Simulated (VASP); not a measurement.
# Ag in VASP: a series of runs

Runs on Ag. Level: PBE. Tasks: single point.

All numbers are computed with VASP 6.6.1; they aren't measurements. Logs are shortened: lines on timing, memory, paths and dates and some standing lists are left out, and cuts for length are marked.

### 1 The cell of the first run

The cell holds a sheet with vacuum, 2 atoms: a = 2.757 Å, b = 4.867 Å, c = 23.800 Å, α = 90.00°, β = 90.00°, γ = 90.00°.

The cell was generated, and may not be a known phase.

### 2 Single point, PBE

Contents of INCAR:

```
ALGO = Normal ; DIPOL = 0.5 0.5 0.294
EDIFF = 1E-6 ; ENCUT = 520
GGA = PE ; IDIPOL = 3
ISIF = 2 ; ISMEAR = 0
LASPH = T ; LCHARG = T
LDIPOL = T ; LELF = T
LREAL = F ; LVACPOTAV = T
LVHAR = T ; LWAVE = F
NBANDS = 18 ; NELM = 80
PREC = Accurate ; SIGMA = 0.1
```

Contents of KPOINTS:

```
k-points
0
Gamma
  20 12 1
```

Contents of POSCAR:

```
Ag
1.0
    2.7574219518      0.0000000000      0.0000000000
    0.0000000000      4.8670032971      0.0000000000
    0.0000000000      0.0000000000     23.8000000000
Ag
2
Direct
    0.2500000000      0.7499941336      0.2941176471
    0.7500000000      0.2500058664      0.2941176471
```

Potentials or basis: VASP PAW PBE potentials, release 64 (Ag).

Command:

```bash
cat potpaw_PBE.64/Ag/POTCAR > POTCAR
mpirun -np 1 vasp_std > vasp.out
```

OUTCAR:

```text
EDIFF = 1E-6
   ENCUT = 520
   GGA = PE
   ISIF = 2
   ISMEAR = 0
   LASPH = T
   LREAL = F
   NELM = 80
   PREC = Accurate

 ion  position               nearest neighbor table
   1  0.250  0.750  0.294-   2 2.80   2 2.80   2 2.80   2 2.80
   2  0.750  0.250  0.294-   1 2.80   1 2.80   1 2.80   1 2.80

  LATTYP: Found a simple orthorhombic cell.
 ALAT       =     2.7574219518
 B/A-ratio  =     1.7650556869
 C/A-ratio  =     8.6312506450

  Lattice vectors:

 A1 = (   2.7574219518,   0.0000000000,   0.0000000000)
 A2 = (   0.0000000000,   4.8670032971,   0.0000000000)
 A3 = (   0.0000000000,   0.0000000000,  23.8000000000)

Analysis of symmetry for initial positions (statically):
=====================================================================
 Subroutine PRICEL returns:
 Original cell was already a primitive cell.

 Routine SETGRP: Setting up the symmetry group for a
 simple orthorhombic supercell.

 Subroutine GETGRP returns: Found  8 space group operations
 (whereof  2 operations were pure point group operations)
 out of a pool of  8 trial point group operations.

The static configuration has the point symmetry C_2 .
 The point group associated with its full space group is D_2h.

Analysis of symmetry for dynamics (positions and initial velocities):
=====================================================================
 Subroutine PRICEL returns:
 Original cell was already a primitive cell.

 Routine SETGRP: Setting up the symmetry group for a
 simple orthorhombic supercell.

 Subroutine GETGRP returns: Found  8 space group operations
 (whereof  2 operations were pure point group operations)
 out of a pool of  8 trial point group operations.

The dynamic configuration has the point symmetry C_2 .
 The point group associated with its full space group is D_2h.

 Subroutine INISYM returns: Found  8 space group operations
 (whereof  2 operations are pure point group operations),
 and found     1 'primitive' translations

----------------------------------------------------------------------------------------

                                     Primitive cell

  volume of cell :     319.4051

  direct lattice vectors                    reciprocal lattice vectors
     2.757421952  0.000000000  0.000000000     0.362657590  0.000000000  0.000000000
     0.000000000  4.867003297  0.000000000     0.000000000  0.205465240  0.000000000
     0.000000000  0.000000000 23.800000000     0.000000000  0.000000000  0.042016807

  length of vectors
     2.757421952  4.867003297 23.800000000     0.362657590  0.205465240  0.042016807

  position of ions in fractional coordinates (direct lattice)
     0.250000000  0.749994134  0.294117647
     0.750000000  0.250005866  0.294117647

  ion indices of the primitive-cell ions
   primitive index   ion index
                 1           1
                 2           2

----------------------------------------------------------------------------------------

 KPOINTS: k-points

Automatic generation of k-mesh.
 Grid dimensions read from file:
 generate k-points for:   20   12    1

 Generating k-lattice:

  Cartesian coordinates                     Fractional coordinates (reciprocal lattice)
     0.018132880  0.000000000  0.000000000     0.050000000  0.000000000  0.000000000
     0.000000000  0.017122103  0.000000000     0.000000000  0.083333333  0.000000000
     0.000000000  0.000000000  0.042016807     0.000000000  0.000000000  1.000000000

  Length of vectors
     0.018132880  0.017122103  0.042016807

  Shift w.r.t. Gamma in fractional coordinates (k-lattice)
     0.000000000  0.000000000  0.000000000

 Subroutine IBZKPT returns following result:
 ===========================================

 Found     77 irreducible k-points:

 Following reciprocal coordinates:
            Coordinates               Weight
  0.000000  0.000000  0.000000      1.000000
  0.050000  0.000000  0.000000      2.000000
  0.100000  0.000000  0.000000      2.000000
  0.150000  0.000000  0.000000      2.000000
  0.200000  0.000000  0.000000      2.000000
  0.250000  0.000000  0.000000      2.000000
[... 16 lines left out ...]
  0.000000  0.166667  0.000000      2.000000
  0.050000  0.166667  0.000000      4.000000
 [... further k-points ...]
   k-points           NKPTS =     77   k-points in BZ     NKDIM =     77   number of bands    NBANDS=     18
   number of dos      NEDOS =    301   number of ions     NIONS =      2
   total plane-waves  NPLWV = 155520
   dimension x,y,z NGX =    24 NGY =   36 NGZ =  180
   dimension x,y,z NGXF=    48 NGYF=   72 NGZF=  360
   ions per type =               2
   NGX,Y,Z   is equivalent  to a cutoff of  14.47, 12.30, 12.57 a.u.
   NGXF,Y,Z  is equivalent  to a cutoff of  28.94, 24.59, 25.15 a.u.
 SYSTEM =  unknown system
   PREC   = accura    normal or accurate (medium, high low for compatibility)
   ISTART =      0    job   : 0-new  1-cont  2-samecut
   ICHARG =      2    charge: 1-file 2-atom 10-const
   ISPIN  =      1    spin polarized calculation?
   LNONCOLLINEAR =      F non collinear calculations
   LSORBIT =      F    spin-orbit coupling
   LASPH  =      T    aspherical Exc in radial PAW
   ENCUT  =  520.0 eV  38.22 Ry    6.18 a.u.   5.13  9.05 44.25*2*pi/ulx,y,z
   NELM   =     80;   NELMIN=  2; NELMDL= -5     # of ELM steps
   EDIFF  = 0.1E-05   stopping-criterion for ELM
   LREAL  =      F    real-space projection
   EDIFFG = 0.1E-04   stopping-criterion for IOM
   NSW    =      0    number of steps for IOM
   IBRION =     -1    ionic relax: 0-MD 1-quasi-New 2-CG
   NFREE  =      0    steps in history (QN), initial steepest desc. (CG)
   ISIF   =      2    stress and relaxation
   ISYM   =      2    0-nonsym 1-usesym 2-fastsym
   POTIM  = 0.5000    time-step for ionic-motion
   TEBEG  =    0.0;   TEEND  =   0.0 temperature during run
   PSTRESS=    0.0 pullay stress
   NELECT =      22.0000    total number of electrons
   NUPDOWN=      -1.0000    fix difference up-down
   EMIN   =  10.00;   EMAX   =-10.00  energy-range for DOS
   EFERMI =   0.00;   METHOD = LEGACY
   ISMEAR =     0;   SIGMA  =   0.10  broadening in eV -4-tet -1-fermi 0-gaus
   EFERMI_NEDOS =   21; number of points for ismear=-14 and -15
   IALGO  =     38    algorithm
   IMIX   =      4    mixing-type and parameters
     AMIX     =   0.40;   BMIX     =  1.00
     AMIX_MAG =   1.60;   BMIX_MAG =  1.00
  volume/ion in A,a.u.               =     159.70      1077.73
  Fermi-wavevector in a.u.,A,eV,Ry     =   0.671071  1.268140  6.127197  0.450336
  Thomas-Fermi vector in A             =   1.746780
   LORBIT       =      0    0 simple, 1 ext, 2 COOP (PROOUT), +10 PAW based schemes
   GGA     = PE    functional components
   LHFCALC =     F    Hartree Fock is set to
   AEXX    =    0.0000 exact exchange contribution
   IVDW    =     0    specifies the selected vdW correction
   LEPSILON=     F    determine dielectric tensor
   LRPA    =     F    only Hartree local field effects (RPA)
 non-spin polarized calculation
 Gauss-broadening in eV      SIGMA  =   0.10
  energy-cutoff  :      520.00
  volume of cell :      319.41
 maximum number of plane-waves:      8680
 NGX is ok and might be reduce to    24

 dipolmoment           0.000000      0.000000     -0.000000 electrons x Angstroem

 number of electron      21.9999991 magnetization

 dipolmoment           0.000000      0.000000      0.000001 electrons x Angstroem

 Free energy of the ion-electron system (eV)
  ---------------------------------------------------
  ext. energy  EPLUGINS =         0.00000000
  ---------------------------------------------------
  free energy    TOTEN  =        -4.47405959 eV

  energy without entropy =       -4.47104343  energy(sigma->0) =       -4.47255151

 E-fermi :  -3.3024     XC(G=0):  -1.9326

 val. band max:       -3.3261096821   @ k =   0.4000   0.2500   0.0000
 cond. band min:      -3.2119733018   @ k =   0.2500   0.4167   0.0000
 fundamental gap:      0.1141363803
 Fermi energy:        -3.3024000601

 k-point     1 :       0.0000    0.0000    0.0000
  band No.  band energies     occupation
      1      -9.1546      2.00000
      2      -8.8954      2.00000
      3      -7.7820      2.00000
      4      -7.4535      2.00000
      5      -7.2625      2.00000
      6      -6.4840      2.00000
[... 10 lines left out ...]
     17       1.7806      0.00000
     18       2.4441      0.00000

 k-point     2 :       0.0500    0.0000    0.0000
  band No.  band energies     occupation
      1      -9.0990      2.00000
      2      -8.8438      2.00000
      3      -7.7672      2.00000
      4      -7.4204      2.00000
      5      -7.2846      2.00000
      6      -6.4615      2.00000
[... 10 lines left out ...]
     17       1.8002      0.00000
     18       2.4961      0.00000

 k-point     3 :       0.1000    0.0000    0.0000
  band No.  band energies     occupation
      1      -8.9388      2.00000
      2      -8.6928      2.00000
      3      -7.7233      2.00000
      4      -7.3481      2.00000
      5      -7.3194      2.00000
      6      -6.4292      2.00000
[... 10 lines left out ...]
     17       1.8614      0.00000
     18       2.6518      0.00000

 k-point     4 :       0.1500    0.0000    0.0000
  band No.  band energies     occupation
      1      -8.6949      2.00000
      2      -8.4539      2.00000
      3      -7.6520      2.00000
      4      -7.4445      2.00000
      5      -7.1467      2.00000
      6      -6.5772      2.00000
[... 375 lines left out ...]
      4      -7.5435      2.00000
      5      -6.8955      2.00000
      6      -6.8955      2.00000
[... 10 lines left out ...]
     17       6.0177      0.00000
     18       6.0177      0.00000

 k-point    23 :       0.0000    0.1667    0.0000
  band No.  band energies     occupation
      1      -8.9691      2.00000
      2      -8.8284      2.00000
      3      -7.6988      2.00000
      4      -7.5087      2.00000
      5      -7.1523      2.00000
      6      -6.4038      2.00000
[... 10 lines left out ...]
     17       2.6292      0.00000
     18       2.8270      0.00000

 k-point    24 :       0.0500    0.1667    0.0000
  band No.  band energies     occupation
      1      -8.9160      2.00000
      2      -8.7764      2.00000
      3      -7.6865      2.00000
      4      -7.5076      2.00000
      5      -7.1420      2.00000
      6      -6.3910      2.00000
[... 10 lines left out ...]
     17       2.6810      0.00000
     18       2.8889      0.00000

 [... further k-points ...]

------------------------ aborting loop because EDIFF is reached ----------------------------------------

  FORCE on cell =-STRESS in cart. coord.  units (eV):
  Direction    XX          YY          ZZ          XY          YZ          ZX
  --------------------------------------------------------------------------------------
  -------------------------------------------------------------------------------------
  Total        0.4156069     -0.2136538     -0.0181095     -0.0000000      0.0000000      0.0000000
  in kB        2.0847383     -1.0717150     -0.0908396     -0.0000000      0.0000000      0.0000000
  external PRESSURE =       0.3073946 kB  Pullay stress =       0.0000000 kB

 VOLUME and BASIS-vectors are now :
 -----------------------------------------------------------------------------
  energy-cutoff  :      520.00
  volume of cell :      319.41
      direct lattice vectors                 reciprocal lattice vectors
     2.757421952  0.000000000  0.000000000     0.362657590  0.000000000  0.000000000
     0.000000000  4.867003297  0.000000000     0.000000000  0.205465240  0.000000000
     0.000000000  0.000000000 23.800000000     0.000000000  0.000000000  0.042016807

 POSITION                                       TOTAL-FORCE (eV/Angst)
 -----------------------------------------------------------------------------------
      0.68936      3.65022      7.00000        -0.000000      0.000372      0.000000
      2.06807      1.21678      7.00000         0.000000     -0.000372      0.000000
 -----------------------------------------------------------------------------------
    total drift:                                0.000000      0.000000     -0.000091

  FREE ENERGIE OF THE ION-ELECTRON SYSTEM (eV)
  ---------------------------------------------------
  free  energy   TOTEN  =        -4.4740595854 eV

  energy  without entropy=       -4.4710434326  energy(sigma->0) =       -4.47255151

 vacuum level on the upper side and lower side of the slab         1.370         1.370
```

Run time: 6.7 min. Hardware: 1 thread of Intel Xeon Platinum 8488C (Sapphire Rapids), shared host; peak memory 0.64 GiB.

What came out:

```yaml
Free_energy: -4.4741 eV
Band_gap_on_the_k_mesh: zero (bands 11 and 12 overlap by 4.42 eV)
```

### 3 Single point, PBE

This run uses another cell than the first one.

Contents of INCAR:

```
ALGO     = Normal         # electronic algorithm
DIPOL    = 0.5 0.5 0.294
EDIFF    = 1E-7           # SCF threshold, eV
ENCUT    = 520            # plane-wave cutoff, eV
GGA      = PE             # functional
IDIPOL   = 3            
ISIF     = 2              # what is computed and relaxed
ISMEAR   = 0              # smearing method
LASPH    = True           # aspherical terms in the spheres
LCHARG   = False          # write CHGCAR
LDIPOL   = True         
LREAL    = False          # projectors in reciprocal space
LWAVE    = False          # write WAVECAR
NBANDS   = 18             # bands
NELM     = 80             # most SCF steps
PREC     = Accurate       # precision mode
SIGMA    = 0.1            # smearing width, eV
```

KPOINTS is that of step 2.

Contents of POSCAR:

```
Ag
1.0
    2.7972426170      0.0000000000      0.0000000000
    0.0000000000      4.8156414392      0.0000000000
    0.0000000000      0.0000000000     23.8000000000
Ag
2
Direct
    0.2500000000      0.7500000000      0.2941176471
    0.7500000000      0.2500000000      0.2941176471
```

Potentials or basis: VASP PAW PBE potentials, release 64 (Ag).

Command:

```bash
cat potpaw_PBE.64/Ag/POTCAR > POTCAR
mpirun -np 1 vasp_std > vasp.out
```

OUTCAR:

```text
EDIFF = 1E-7
   ENCUT = 520
   GGA = PE
   ISIF = 2
   ISMEAR = 0
   LASPH = True
   LREAL = False
   NELM = 80
   PREC = Accurate

 ion  position               nearest neighbor table
   1  0.250  0.750  0.294-   2 2.78   2 2.78   2 2.78   2 2.78
   2  0.750  0.250  0.294-   1 2.78   1 2.78   1 2.78   1 2.78

  LATTYP: Found a simple orthorhombic cell.
 ALAT       =     2.7972426170
 B/A-ratio  =     1.7215673070
 C/A-ratio  =     8.5083788783

  Lattice vectors:

 A1 = (   2.7972426170,   0.0000000000,   0.0000000000)
 A2 = (   0.0000000000,   4.8156414392,   0.0000000000)
 A3 = (   0.0000000000,   0.0000000000,  23.8000000000)

Analysis of symmetry for initial positions (statically):
=====================================================================
 Subroutine PRICEL returns following result:

  LATTYP: Found a base centered orthorhombic cell.
 ALAT       =     2.7972426170
 B/A-ratio  =     1.7215673070
 C/A-ratio  =     8.5083788783

  Lattice vectors:

 A1 = (   1.3986213085,  -2.4078207196,   0.0000000000)
 A2 = (   1.3986213085,   2.4078207196,   0.0000000000)
[... 192 lines left out ...]
 val. band max:       -3.3452469913   @ k =   0.1500   0.3333   0.0000
 cond. band min:      -3.2547652570   @ k =   0.0500   0.2500   0.0000
 fundamental gap:      0.0904817343
 Fermi energy:        -3.2830489133

 k-point     1 :       0.0000    0.0000    0.0000
  band No.  band energies     occupation
      1      -9.1338      2.00000
      2      -8.8452      2.00000
      3      -7.7812      2.00000
      4      -7.3833      2.00000
      5      -7.3205      2.00000
      6      -6.4786      2.00000
[... 481 lines left out ...]
      5      -7.2157      2.00000
      6      -6.3757      2.00000
[... 10 lines left out ...]
     17       2.6998      0.00000
     18       3.0015      0.00000

 [... further k-points ...]

------------------------ aborting loop because EDIFF is reached ----------------------------------------

 vacuum level on the upper side and lower side of the slab       (xc-potential included)        -0.024        -0.021

  FORCE on cell =-STRESS in cart. coord.  units (eV):
  Direction    XX          YY          ZZ          XY          YZ          ZX
  --------------------------------------------------------------------------------------
  -------------------------------------------------------------------------------------
  Total       -0.0314433     -0.0274648     -0.0180568     -0.0000000      0.0000000      0.0000000
  in kB       -0.1571367     -0.1372544     -0.0902381     -0.0000000      0.0000000      0.0000000
  external PRESSURE =      -0.1282097 kB  Pullay stress =       0.0000000 kB

 VOLUME and BASIS-vectors are now :
 -----------------------------------------------------------------------------
  energy-cutoff  :      520.00
  volume of cell :      320.60
      direct lattice vectors                 reciprocal lattice vectors
     2.797242617  0.000000000  0.000000000     0.357494911  0.000000000  0.000000000
     0.000000000  4.815641439  0.000000000     0.000000000  0.207656656  0.000000000
     0.000000000  0.000000000 23.800000000     0.000000000  0.000000000  0.042016807

 POSITION                                       TOTAL-FORCE (eV/Angst)
 -----------------------------------------------------------------------------------
      0.69931      3.61173      7.00000         0.000000      0.000000     -0.000000
      2.09793      1.20391      7.00000        -0.000000     -0.000000      0.000000
 -----------------------------------------------------------------------------------
    total drift:                                0.000000      0.000000     -0.000107

  FREE ENERGIE OF THE ION-ELECTRON SYSTEM (eV)
  ---------------------------------------------------
  free  energy   TOTEN  =        -4.4781745907 eV

  energy  without entropy=       -4.4755167826  energy(sigma->0) =       -4.47684569

 vacuum level on the upper side and lower side of the slab         1.328         1.331
```

OSZICAR:

```text
N       E                     dE             d eps       ncg     rms          rms(c)
DAV:   1     0.138432998886E+03    0.13843E+03   -0.71963E+03  2772   0.866E+02
DAV:   2     0.103666619492E+01   -0.13740E+03   -0.12874E+03  3726   0.168E+02
DAV:   3    -0.466873174268E+01   -0.57054E+01   -0.56811E+01  3180   0.436E+01
[... 13 lines left out ...]
DAV:  17    -0.447817252453E+01   -0.10949E-04   -0.52675E-07  2496   0.160E-03    0.225E-04
DAV:  18    -0.447817396001E+01   -0.14355E-05   -0.26079E-08  2412   0.450E-04    0.880E-05
DAV:  19    -0.447817447719E+01   -0.51718E-06   -0.97991E-09  2326   0.228E-04    0.316E-05
DAV:  20    -0.447817457888E+01   -0.10169E-06   -0.10296E-09  2334   0.945E-05    0.123E-05
DAV:  21    -0.447817459073E+01   -0.11849E-07   -0.29078E-11  2228   0.335E-05
   1 F= -.44781746E+01 E0= -.44768457E+01  d E =-.265781E-02
```

It took 7.4 min on 1 thread of Intel Xeon Platinum 8488C (Sapphire Rapids), shared host; peak memory 0.64 GiB.

Results:

```yaml
Free_energy: -4.4782 eV
Band_gap_on_the_k_mesh: zero (bands 11 and 12 overlap by 4.30 eV)
```

The gap in the log of VASP goes by the Fermi energy; the results here count the filled bands.